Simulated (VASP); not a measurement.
# FeCo (Pm-3m) in VASP: further runs, part 2 of 2

VASP 6.6.1. The steps go on from the part before.

## 3. Single point, PBE (10.31 Å³/atom)

This run uses another cell than the first one, of 10.31 Å³/atom.

INCAR

```
ALGO = Normal
EDIFF = 1E-6
ENCUT = 690
GGA = PE
GGA_COMPAT = F
ISIF = 2
ISMEAR = 0
LASPH = T
LCHARG = F
LREAL = F
LWAVE = F
NBANDS = 24
NELM = 120
PREC = Accurate
SIGMA = 0.05
```

KPOINTS

```
k-points
0
Gamma
  16 16 16
```

POSCAR

```
FeCo
1.0
    2.7419749306      0.0000000000      0.0000000000
    0.0000000000      2.7419749306      0.0000000000
    0.0000000000      0.0000000000      2.7419749306
Fe Co
1 1
Direct
    0.5000000000      0.5000000000      0.5000000000
    0.0000000000      0.0000000000      0.0000000000
```

Potentials or basis: VASP PAW PBE potentials, release 64 (Fe_sv, Co_sv).

Command:

```
$ cat potpaw_PBE.64/Fe_sv/POTCAR potpaw_PBE.64/Co_sv/POTCAR > POTCAR
$ mpirun -np 1 vasp_std > vasp.out
```

OUTCAR:

```text
EDIFF = 1E-6
   ENCUT = 690
   GGA = PE
   ISIF = 2
   ISMEAR = 0
   LASPH = T
   LREAL = F
   NELM = 120
   PREC = Accurate

 ion  position               nearest neighbor table
   1  0.500  0.500  0.500-   2 2.37   2 2.37   2 2.37   2 2.37   2 2.37   2 2.37   2 2.37   2 2.37

   2  0.000  0.000  0.000-   1 2.37   1 2.37   1 2.37   1 2.37   1 2.37   1 2.37   1 2.37   1 2.37

  LATTYP: Found a simple cubic cell.
 ALAT       =     2.7419749306

  Lattice vectors:

 A1 = (   2.7419749306,   0.0000000000,   0.0000000000)
 A2 = (   0.0000000000,   2.7419749306,   0.0000000000)
 A3 = (   0.0000000000,   0.0000000000,   2.7419749306)

Analysis of symmetry for initial positions (statically):
=====================================================================
 Subroutine PRICEL returns:
 Original cell was already a primitive cell.

 Routine SETGRP: Setting up the symmetry group for a
 simple cubic supercell.

 Subroutine GETGRP returns: Found 48 space group operations
 (whereof 48 operations were pure point group operations)
 out of a pool of 48 trial point group operations.

The static configuration has the point symmetry O_h .

Analysis of symmetry for dynamics (positions and initial velocities):
=====================================================================
 Subroutine PRICEL returns:
 Original cell was already a primitive cell.

 Routine SETGRP: Setting up the symmetry group for a
 simple cubic supercell.

 Subroutine GETGRP returns: Found 48 space group operations
 (whereof 48 operations were pure point group operations)
 out of a pool of 48 trial point group operations.

The dynamic configuration has the point symmetry O_h .

 Subroutine INISYM returns: Found 48 space group operations
 (whereof 48 operations are pure point group operations),
 and found     1 'primitive' translations

----------------------------------------------------------------------------------------

                                     Primitive cell

  volume of cell :      20.6153

  direct lattice vectors                    reciprocal lattice vectors
     2.741974931  0.000000000  0.000000000     0.364700636  0.000000000  0.000000000
     0.000000000  2.741974931  0.000000000     0.000000000  0.364700636  0.000000000
     0.000000000  0.000000000  2.741974931     0.000000000  0.000000000  0.364700636

  length of vectors
     2.741974931  2.741974931  2.741974931     0.364700636  0.364700636  0.364700636

  position of ions in fractional coordinates (direct lattice)
     0.500000000  0.500000000  0.500000000
     0.000000000  0.000000000  0.000000000

  ion indices of the primitive-cell ions
   primitive index   ion index
                 1           1
                 2           2

----------------------------------------------------------------------------------------

 KPOINTS: k-points

Automatic generation of k-mesh.
 Grid dimensions read from file:
 generate k-points for:   16   16   16

 Generating k-lattice:

  Cartesian coordinates                     Fractional coordinates (reciprocal lattice)
     0.022793790  0.000000000  0.000000000     0.062500000  0.000000000  0.000000000
     0.000000000  0.022793790  0.000000000     0.000000000  0.062500000  0.000000000
     0.000000000  0.000000000  0.022793790     0.000000000  0.000000000  0.062500000

  Length of vectors
     0.022793790  0.022793790  0.022793790

  Shift w.r.t. Gamma in fractional coordinates (k-lattice)
     0.000000000  0.000000000  0.000000000

 Subroutine IBZKPT returns following result:
 ===========================================

 Found    165 irreducible k-points:

 Following reciprocal coordinates:
            Coordinates               Weight
  0.000000  0.000000  0.000000      1.000000
  0.062500  0.000000  0.000000      6.000000
  0.125000  0.000000  0.000000      6.000000
  0.187500  0.000000  0.000000      6.000000
  0.250000  0.000000  0.000000      6.000000
  0.312500  0.000000  0.000000      6.000000
[... 16 lines left out ...]
  0.437500  0.125000  0.000000     24.000000
  0.500000  0.125000  0.000000     12.000000
 [... further k-points ...]
   k-points           NKPTS =    165   k-points in BZ     NKDIM =    165   number of bands    NBANDS=     24
   number of dos      NEDOS =    301   number of ions     NIONS =      2
   total plane-waves  NPLWV =  13824
   dimension x,y,z NGX =    24 NGY =   24 NGZ =   24
   dimension x,y,z NGXF=    48 NGYF=   48 NGZF=   48
   ions per type =               1   1
   NGX,Y,Z   is equivalent  to a cutoff of  14.55, 14.55, 14.55 a.u.
   NGXF,Y,Z  is equivalent  to a cutoff of  29.10, 29.10, 29.10 a.u.
 SYSTEM =  unknown system
   PREC   = accura    normal or accurate (medium, high low for compatibility)
   ISTART =      0    job   : 0-new  1-cont  2-samecut
   ICHARG =      2    charge: 1-file 2-atom 10-const
   ISPIN  =      1    spin polarized calculation?
   LNONCOLLINEAR =      F non collinear calculations
   LSORBIT =      F    spin-orbit coupling
   LASPH  =      T    aspherical Exc in radial PAW
   ENCUT  =  690.0 eV  50.71 Ry    7.12 a.u.   5.87  5.87  5.87*2*pi/ulx,y,z
   NELM   =    120;   NELMIN=  2; NELMDL= -5     # of ELM steps
   EDIFF  = 0.1E-05   stopping-criterion for ELM
   LREAL  =      F    real-space projection
[... 7 lines left out ...]
   TEBEG  =    0.0;   TEEND  =   0.0 temperature during run
   PSTRESS=    0.0 pullay stress
   NELECT =      33.0000    total number of electrons
   NUPDOWN=      -1.0000    fix difference up-down
   EMIN   =  10.00;   EMAX   =-10.00  energy-range for DOS
   EFERMI =   0.00;   METHOD = LEGACY
   ISMEAR =     0;   SIGMA  =   0.05  broadening in eV -4-tet -1-fermi 0-gaus
   EFERMI_NEDOS =   21; number of points for ismear=-14 and -15
   IALGO  =     38    algorithm
   IMIX   =      4    mixing-type and parameters
     AMIX     =   0.40;   BMIX     =  1.00
     AMIX_MAG =   1.60;   BMIX_MAG =  1.00
  volume/ion in A,a.u.               =      10.31        69.56
  Fermi-wavevector in a.u.,A,eV,Ry     =   1.915061  3.618941 49.898816  3.667460
  Thomas-Fermi vector in A             =   2.950837
   LORBIT       =      0    0 simple, 1 ext, 2 COOP (PROOUT), +10 PAW based schemes
   GGA     = PE    functional components
   LHFCALC =     F    Hartree Fock is set to
   AEXX    =    0.0000 exact exchange contribution
   IVDW    =     0    specifies the selected vdW correction
   LEPSILON=     F    determine dielectric tensor
   LRPA    =     F    only Hartree local field effects (RPA)
 non-spin polarized calculation
 Gauss-broadening in eV      SIGMA  =   0.05
  energy-cutoff  :      690.00
  volume of cell :       20.62
 maximum number of plane-waves:       876
 NGX is ok and might be reduce to    24
   NGX = 11   NGY = 11   NGZ = 11

 number of electron      33.0000001 magnetization

 Free energy of the ion-electron system (eV)
  ---------------------------------------------------
  ext. energy  EPLUGINS =         0.00000000
  ---------------------------------------------------
  free energy    TOTEN  =       -14.52102824 eV

  energy without entropy =      -14.51141114  energy(sigma->0) =      -14.51621969

 E-fermi :  13.2614     XC(G=0): -14.2990

 val. band max:       13.2611587290   @ k =   0.5000   0.3750   0.1875
 cond. band min:      13.2654760868   @ k =   0.1875   0.0000   0.0000
 fundamental gap:      0.0043173578
 Fermi energy:        13.2613682522

 k-point     1 :       0.0000    0.0000    0.0000
  band No.  band energies     occupation
      1     -81.7389      2.00000
      2     -73.7775      2.00000
      3     -44.9980      2.00000
      4     -44.9980      2.00000
      5     -44.9980      2.00000
      6     -39.7915      2.00000
[... 16 lines left out ...]
     23      30.0977      0.00000
     24      30.0977      0.00000

 k-point     2 :       0.0625    0.0000    0.0000
  band No.  band energies     occupation
      1     -81.7387      2.00000
      2     -73.7772      2.00000
      3     -45.0002      2.00000
      4     -44.9976      2.00000
      5     -44.9976      2.00000
      6     -39.7956      2.00000
[... 16 lines left out ...]
     23      30.1166      0.00000
     24      30.5285      0.00000
[... 565 lines left out ...]
     23      30.3818      0.00000
     24      32.1715      0.00000

 k-point    24 :       0.5000    0.1250    0.0000
  band No.  band energies     occupation
      1     -81.7324      2.00000
      2     -73.7687      2.00000
      3     -45.0563      2.00000
      4     -44.9987      2.00000
      5     -44.9873      2.00000
      6     -39.8941      2.00000
[... 16 lines left out ...]
     23      31.6923      0.00000
     24      31.9563      0.00000

 [... further k-points ...]
[... 5 lines left out ...]
  --------------------------------------------------------------------------------------
  -------------------------------------------------------------------------------------
  Total        0.4791352      0.4791352      0.4791352      0.0000000      0.0000000      0.0000000
  in kB       37.2373007     37.2373007     37.2373007      0.0000000      0.0000000      0.0000000
  external PRESSURE =      37.2373007 kB  Pullay stress =       0.0000000 kB

 VOLUME and BASIS-vectors are now :
 -----------------------------------------------------------------------------
  energy-cutoff  :      690.00
  volume of cell :       20.62
      direct lattice vectors                 reciprocal lattice vectors
     2.741974931  0.000000000  0.000000000     0.364700636  0.000000000  0.000000000
     0.000000000  2.741974931  0.000000000     0.000000000  0.364700636  0.000000000
     0.000000000  0.000000000  2.741974931     0.000000000  0.000000000  0.364700636

 POSITION                                       TOTAL-FORCE (eV/Angst)
 -----------------------------------------------------------------------------------
      1.37099      1.37099      1.37099         0.000000      0.000000      0.000000
      0.00000      0.00000      0.00000         0.000000      0.000000      0.000000
 -----------------------------------------------------------------------------------
    total drift:                                0.000000      0.000000     -0.000000

  FREE ENERGIE OF THE ION-ELECTRON SYSTEM (eV)
  ---------------------------------------------------
  free  energy   TOTEN  =       -14.5210282352 eV

  energy  without entropy=      -14.5114111356  energy(sigma->0) =      -14.51621969
```

stdout:

```text
POSCAR found type information on POSCAR FeCo
 POSCAR found :  2 types and       2 ions
 scaLAPACK will be used
 LDA part: xc-table for (Slater+PW92), standard interpolation
 POSCAR, INCAR and KPOINTS ok, starting setup
 FFT: planning ... GRIDC
 FFT: planning ... GRID_SOFT
 FFT: planning ... GRID
 WAVECAR not read
 entering main loop
```

It took 59 s on 1 thread of Intel Xeon Platinum 8259CL at 2.50GHz (Skylake/Cascade Lake), shared host; peak memory 0.23 GiB.

Results:

| Quantity | Value |
| --- | --- |
| Free energy | -14.5210 eV |
| Pressure | 3.7 GPa |
| Band gap on the k mesh | zero (an odd number of electrons rules out a gap without spin polarisation) |

Caveat: the cell stands under pressure; the run has no spin polarisation.
